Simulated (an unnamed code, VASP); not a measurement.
## Two plane-wave programs on Ir

```xyz
2
Lattice="2.5313 0.0000 0.0000 -1.2656 2.1921 0.0000 0.0000 0.0000 4.1053" Properties=species:S:1:pos:R:3 pbc="T T T"
Ir    1.2656    0.7307    3.0790
Ir    0.0000    1.4614    1.0263
```

Change from the starting cell: strain -0.080 along x and y, -0.080 along z, atoms carried along.

Alike in both runs: task single point; functional PBEsol; k mesh 18 × 18 × 12; occupations gaussian, width 0.15 eV; no spin polarisation.

```csv
,VASP,unnamed code
version,VASP 6.6.1,unnamed code
potentials or method,"VASP PAW PBE potentials, release 64 (Ir)","scalar-relativistic, plane waves, PAW"
plane-wave cutoff (eV),520,420
valence electrons in the cell,18,34
```

The unnamed code gave:

```
gap on the k mesh at the Fermi level (eV)                     : none
pressure (GPa)                                                : 139.3
traceless stress, the component that is largest in VASP (GPa) : 2.36
```

Problem. What did VASP give for the same quantities?

Solution. gap on the k mesh at the Fermi level (eV): none; pressure (GPa): 143.8; traceless stress, the component that is largest in VASP (GPa): 2.50.

VASP's potentials were made for PBE, not for PBEsol. A gap of «none» marks a metal or a gap that the smearing closes. Both programs put the cell under a high pressure, so it lies far from rest at this level. The functional is the same, so the differences come from potentials, cutoffs and numerics. VASP's potentials hold 18 valence electrons a cell and the unnamed code's 34, so a difference there can come from the potentials and not from the codes.

Spin-orbit coupling is off throughout. Noted on VASP's run: the cell as given lies far from equilibrium.

Time and hardware:

|  | VASP | unnamed code |
| --- | --- | --- |
| wall time | not given | 6.1 s |
| run on | 1 core | 1 thread |
| processor | AMD EPYC 7R13 (Zen 3) | Arm Neoverse V1 |
| launch command | `mpirun -np 1 vasp_std > vasp.out` | `dft run input.yaml --threads 1 --pin off --max-ram 2560MiB --backend cpu --events-out ev --progress --plain --runs-dir out` |

Each run was timed once on a shared host, so it is rough. A time includes anything else that the run computed. The unnamed code was a development build.
